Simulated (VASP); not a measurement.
Set up this calculation in VASP 6.6.1, as the native input.

* Task: single point
* Functional: PBE
* Potentials or basis: VASP PAW PBE potentials, release 64 (I)
* Cutoff: 500 eV
* k mesh: 15 × 15 × 15
* Occupations: fermi-dirac, width 0.1 eV
* Spin: no spin polarisation
* Dipole correction: no
* Further INCAR settings: ALGO = Normal; EDIFF = 1e-06; NBANDS = 10

The structure of I lies in POSCAR:

```
I
1.0
    0.0000000000      2.1863085726      2.1863085726
    2.1863085726      0.0000000000      2.1863085726
    2.1863085726      2.1863085726      0.0000000000
I
1
Direct
    0.0000000000      0.0000000000      0.0000000000
```

One way to write it, as run:

INCAR

```
SYSTEM = I
PREC = Accurate
ENCUT = 500
EDIFF = 1E-6
ISMEAR = -1
SIGMA = 0.1
LREAL = .FALSE.
LASPH = .TRUE.
NELM = 120
ALGO = Normal
ISIF = 2
LWAVE = .FALSE.
LCHARG = .FALSE.
GGA = PE
NBANDS = 10
GGA_COMPAT = .FALSE.
```

KPOINTS

```
regular mesh
0
G
  15 15 15
  0 0 0
```

Potentials or basis: VASP PAW PBE potentials, release 64 (I).

Command:

```bash
$ cat potpaw_PBE.64/I/POTCAR > POTCAR
$ mpirun -np 1 vasp_std > vasp.out
```

Results of the run:

```yaml
Pressure: 46.7 GPa
Band_gap_on_the_k_mesh: zero (an odd number of electrons rules out a gap without spin polarisation)
```

Caveat: the cell stands under pressure; spin-orbit coupling is left out, which moves the levels of the heavy elements; an odd number of electrons without spin polarisation forces a metal; a magnetic or distorted state may lie lower.

It took 14 s on 1 thread of Intel Xeon 8481C, on a shared host, peak memory 0.15 GiB.
